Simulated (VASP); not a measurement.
K2MgTaO6 (a cell with a defect), 10 atoms in the cell. The cell holds a defect, 10 atoms: a = 7.971 Å, b = 3.985 Å, c = 3.985 Å, α = 90.00°, β = 90.00°, γ = 90.00°. 

- Program: VASP 6.6.1
- Task: single point
- Functional: revPBE
- Potentials or basis: VASP PAW PBE potentials, release 64 (K_sv, Mg, Ta_pv, O)
- Cutoff: 520 eV
- k mesh: 2 × 2 × 2, shifted
- Occupations: methfessel-paxton, width 0.05 eV
- Spin: no spin polarisation
- Dipole correction: no
- Charge: -1
- Further INCAR settings: ALGO = Normal; EDIFF = 1e-06; NBANDS = 44; NELECT = 68.0

Potentials or basis: VASP PAW PBE potentials, release 64 (K_sv, Mg, Ta_pv, O).

Run with:

```sh
$ cat potpaw_PBE.64/K_sv/POTCAR potpaw_PBE.64/Mg/POTCAR potpaw_PBE.64/Ta_pv/POTCAR potpaw_PBE.64/O/POTCAR > POTCAR
$ mpirun -np 1 vasp_std > vasp.out
```

Hardware: 1 thread of Intel(R) Xeon(R) Processor (Emerald Rapids), on a shared host.

Estimate the wall time of this run.

Run time: 69 s on 1 thread of Intel(R) Xeon(R) Processor (Emerald Rapids), with other jobs on the host, peak memory 0.24 GiB. Counts: scf iterations 33, k points 4.
